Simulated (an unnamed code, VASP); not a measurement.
**One calculation of GeMo2, two programs**

```
Ge Mo
1.0
     4.46611    0.00000    0.00000
    -2.23305    3.86776    0.00000
     0.00000    0.00000    2.79024
Ge Mo
1 2
Direct
  0.00000 0.00000 0.00000
  0.33333 0.66667 0.50000
  0.66667 0.33333 0.50000
```

Change from the starting cell: species swapped into the GdB2 type (P6/mmm, No. 191).

Alike in both runs: functional PBE; k mesh 6 × 6 × 6; occupations gaussian, width 0.1 eV; no spin polarisation.

The unnamed code relaxed the structure, and its values are those at the end. VASP's run is a single point on that final structure, the one shown.

|  | VASP | unnamed code |
| --- | --- | --- |
| version | VASP 6.6.1 | unnamed code |
| potentials or method | VASP PAW PBE potentials, release 64 (Ge_d, Mo_sv) | scalar-relativistic, plane waves, PAW |
| plane-wave cutoff (eV) | 520 | 420 |
| valence electrons in the cell | 42 | 42 |

```csv
,VASP,unnamed code,unnamed code less VASP
gap on the k mesh at the Fermi level (eV),none,none,-
pressure (GPa),0.6,0.2,-0.40
```

A gap of «none» marks a metal or a gap that the smearing closes. The functional is the same, so the differences come from potentials, cutoffs and numerics.

The k mesh is coarse, so the values compare programs but aren't converged.

Cost of the runs:

- unnamed code: 9.9 s of wall time on 1 thread of an Arm Neoverse V2, started by `dft run input.yaml --threads 1 --pin off --max-ram 2560MiB --backend cpu --events-out ev --progress --plain --runs-dir out`.

Each run was timed once on a host shared with other jobs, which can slow it. The unnamed code's time covers its whole relaxation, of 5 steps. The unnamed code was a development build. These times show the scale of the cost.
